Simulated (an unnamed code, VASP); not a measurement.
# One calculation of SnH5, two programs

```
Sn H
1.0
     3.08123    0.00000    0.00000
    -1.54061    2.66842    0.00000
     0.00000    0.00000    8.00756
Sn H
1 5
Direct
  0.00000 0.00000 0.50000
  0.50000 0.00000 0.00000
  0.00000 0.50000 0.00000
  0.50000 0.50000 0.00000
  0.00000 0.00000 0.09067
  0.00000 0.00000 0.90933
```

Alike in both runs: task relaxation of cell and atoms; functional PBE; k mesh 6 × 6 × 2; occupations gaussian, width 0.1 eV; no spin polarisation.

```csv
,VASP,unnamed code
version,VASP 6.6.1,unnamed code
potentials or method,"VASP PAW PBE potentials, release 64 (Sn_d, H_h), cutoff 910 eV","scalar-relativistic, plane waves, PAW"
valence electrons in the cell,19,19
```

The unnamed code gave:

| Item | Value |
| --- | --- |
| gap on the k mesh at the Fermi level, each at its own relaxed structure (eV) | none |
| relaxed volume (Å³/atom) | 10.77 |
| relaxed cell length with the largest relative difference (Å) | 8.683 |

Question: What did VASP give for the same quantities?

Answer: gap on the k mesh at the Fermi level, each at its own relaxed structure (eV): none; relaxed volume (Å³/atom): 7.44; relaxed cell length with the largest relative difference (Å): 5.267.

A gap of «none» marks a metal or a gap that the smearing closes. One of these differences is far larger than is usual between the two programs; its cause wasn't traced.

The k mesh is coarse, so the values compare programs but aren't converged. Noted on VASP's run: the volume moved by over 15 %.

Run times:

|  | VASP | unnamed code |
| --- | --- | --- |
| wall time | not given | 32 s |
| run on | 1 core | 1 thread |
| processor | Intel Xeon 6975P-C (Granite Rapids) | Arm Neoverse V2 |
| launch command | `mpirun -np 1 vasp_std > vasp.out` | `dft run input.yaml --threads 1 --pin off --max-ram 2560MiB --backend cpu --events-out ev --progress --plain --runs-dir out` |

Each run was timed once on a host shared with other jobs, which can slow it. The unnamed code's time covers its whole relaxation, of 31 steps. The unnamed code was a development build.
